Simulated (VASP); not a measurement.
Set up this calculation in VASP 6.6.1, as the native input.

```yaml
Task: single point
Functional: PBEsol
Potentials_or_basis: VASP PAW PBE potentials, release 64 (S, W_sv, Se)
Cutoff: 400 eV
k_mesh: 12 × 12 × 1
Occupations: gaussian, width 0.04 eV
Spin: no spin polarisation
Dipole_correction: yes
Further_INCAR_settings: ALGO = Normal; EDIFF = 1e-06; NBANDS = 35; NELMDL = -8
```

The structure of W2SeS3 (an interface model) lies in POSCAR:

```
W2SeS3
1.0
    3.2015153608      0.0000000000      0.0000000000
   -1.6007576804      2.7725936331      0.0000000000
    0.0000000000      0.0000000000     24.5400000000
S W Se
3 2 1
Direct
    0.6666666667      0.3333333333      0.3075467702
    0.6666666667      0.3333333333      0.4340633025
    0.3333333333      0.6666666667      0.5619329863
    0.3333333333      0.6666666667      0.3707887750
    0.6666666667      0.3333333333      0.6247568100
    0.3333333333      0.6666666667      0.6943913886
```

The input as run:

INCAR

```
SYSTEM = W2SeS3
PREC = Accurate
ENCUT = 400
EDIFF = 1E-6
ISMEAR = 0
SIGMA = 0.04
LREAL = .False.
LASPH = .True.
NELM = 120
ALGO = Normal
ISIF = 2
LWAVE = .False.
LCHARG = .False.
LDIPOL = .True.
IDIPOL = 3
DIPOL = 0.5 0.5 0.499
GGA = PS
NBANDS = 35
GGA_COMPAT = .False.
NELMDL = -8
```

KPOINTS

```
Automatic mesh
0
Gamma
  12 12 1
  0 0 0
```

Potentials or basis: VASP PAW PBE potentials, release 64 (S, W_sv, Se).

Command:

```bash
$ cat potpaw_PBE.64/S/POTCAR potpaw_PBE.64/W_sv/POTCAR potpaw_PBE.64/Se/POTCAR > POTCAR
$ mpirun -np 1 vasp_std > vasp.out
```

Results of the run:

- Largest force: 0.109 eV/Å
- Band gap on the k mesh: 1.25 eV (least direct gap 1.67 eV)

Caveat: the PAW data sets were made with another functional, which shifts forces and pressure a little; spin-orbit coupling is left out, which moves the levels of the heavy elements.

Run time: 2.6 min on 1 thread of Intel Xeon 8481C, with other jobs on the host, peak memory 0.33 GiB.
